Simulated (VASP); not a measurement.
LiH: single point with PBEsol

The system is LiH.

```
Li H
1.0
     0.00000    1.99847    1.99847
     1.99847    0.00000    1.99847
     1.99847    1.99847    0.00000
Li H
1 1
Direct
  0.00000 0.00000 0.00000
  0.50000 0.50000 0.50000
```

```yaml
Program: VASP 6.6.1
Task: single point
Functional: PBEsol
Potentials_or_basis: VASP PAW PBE potentials, release 64 (Li_sv, H)
Cutoff: 750 eV
k_mesh: 4 × 4 × 4
Occupations: gaussian, width 0.01 eV
Spin: no spin polarisation
Dipole_correction: no
Further_INCAR_settings: ALGO = Normal; EDIFF = 1e-06; NBANDS = 9
```

```json
{
  "Pressure": "-0.1 GPa",
  "Band gap on the k mesh": "2.73 eV, direct"
}
```

Levels at points of the mesh, in eV from the valence-band top:
```tsv
k point	band 1	band 2	band 3	band 4	band 5	band 6	band 7
(0.00, 0.00, 0.00)	-43.72	-5.59	16.21	17.80	17.80	17.80	22.43
(0.50, 0.00, 0.00)	-43.67	-2.73	4.69	13.64	16.36	16.36	18.97
(0.50, 0.50, 0.00)	-43.65	0.00	2.73	10.65	10.65	13.73	17.25
```

Wall time 2.8 s on 1 thread of Intel(R) Xeon(R) Platinum 8488C (Sapphire Rapids), with other jobs on the host, peak memory 0.14 GiB.

Caveat: the k points lie up to 0.68 Å⁻¹ apart; the PAW data sets were made with another functional, which shifts forces and pressure a little. Expect the measured gap to be larger: semilocal functionals such as PBEsol lack the derivative discontinuity.
